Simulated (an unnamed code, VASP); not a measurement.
## One calculation of Zr2BiN2, two programs

```
Zr Bi N
1.0
     4.51212    0.00000    0.00000
    -2.25606    3.90761    0.00000
     0.00000    0.00000    5.87431
Zr Bi N
2 1 2
Cartesian
  2.2561 1.3025 0.0000
  0.0000 0.0000 0.0000
  0.0000 0.0000 2.9372
  0.0000 2.6051 0.6515
  0.0000 2.6051 5.2228
```

Change from the starting cell: species swapped into the La2Cu2I type (P-6m2, No. 187).

Alike in both runs: task relaxation of cell and atoms; functional PBE; k mesh 6 × 6 × 4; occupations gaussian, width 0.1 eV; no spin polarisation.

```csv
,VASP,unnamed code
version,VASP 6.6.1,unnamed code
potentials or method,"VASP PAW PBE potentials, release 64 (Zr_sv, Bi_d, N)","scalar-relativistic, plane waves, PAW"
plane-wave cutoff (eV),600,420
valence electrons in the cell,49,49
```

|  | VASP | unnamed code | unnamed code less VASP |
| --- | --- | --- | --- |
| gap on the k mesh at the Fermi level, each at its own relaxed structure (eV) | none | none | - |
| relaxed volume (Å³/atom) | 20.72 | 20.71 | -0.012 |
| relaxed length of the cell vector where the two differ most in proportion (Å) | 5.878 | 5.887 | +0.0089 |

A gap of «none» marks a metal or a gap that the smearing closes.

Neither program's run includes spin-orbit coupling.

How long it took:

- unnamed code: 13 s of wall time on 1 thread of an Intel Xeon Platinum 8488C (Sapphire Rapids), started by `dft run input.yaml --threads 1 --pin off --max-ram 2560MiB --backend cpu --events-out ev --progress --plain --runs-dir out`.

Each run was timed once on a shared host, so it is rough. The unnamed code's time covers its whole relaxation, of 3 steps. The unnamed code was a development build. These times show the scale of the cost.
